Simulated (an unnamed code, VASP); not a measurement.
# One calculation of Al3Te3H2, two programs

```xyz
8
Lattice="5.5689 0.0000 0.0000 0.0000 5.5689 0.0000 0.0000 0.0000 5.5689" Properties=species:S:1:pos:R:3 pbc="T T T"
Al    0.0000    2.7845    2.7845
Al    2.7845    0.0000    2.7845
Al    2.7845    2.7845    0.0000
Te    2.7845    0.0000    0.0000
Te    0.0000    2.7845    0.0000
Te    0.0000    0.0000    2.7845
H     0.0000    0.0000    0.0000
H     2.7845    2.7845    2.7845
```

Alike in both runs: functional PBE; k mesh 8 × 8 × 8; occupations gaussian, width 0.1 eV; no spin polarisation.

The unnamed code relaxed the structure, and its values are those at the end. VASP's run is a single point on that final structure, the one shown.

|  | VASP | unnamed code |
| --- | --- | --- |
| version | VASP 6.6.1 | unnamed code |
| potentials or method | VASP PAW PBE potentials, release 64 (Al, Te, H) | scalar-relativistic, plane waves, PAW |
| plane-wave cutoff (eV) | 520 | 420 |
| valence electrons in the cell | 29 | 59 |

```csv
,VASP,unnamed code,unnamed code less VASP
gap on the k mesh at the Fermi level (eV),none,none,-
pressure (GPa),0.0,0.0,-0.02
```

A gap of «none» marks a metal or a gap that the smearing closes. VASP's potentials hold 29 valence electrons a cell and the unnamed code's 59, so a difference there can come from the potentials and not from the codes.

Neither program's run includes spin-orbit coupling.

How long it took:

|  | unnamed code | VASP |
| --- | --- | --- |
| wall time | 54 s | not given |
| run on | 1 thread | 1 core |
| processor | Arm Neoverse V2 | Intel Xeon 6975P-C (Granite Rapids) |
| launch command | `dft run input.yaml --threads 1 --pin off --max-ram 2048MiB --backend cpu --events-out ev --progress --plain --runs-dir out` | `mpirun -np 1 vasp_std > vasp.out` |

Each time is that of a single run on a host shared with other jobs, which can slow it. The unnamed code's time covers its whole relaxation, of 4 steps. The unnamed code was a development build.
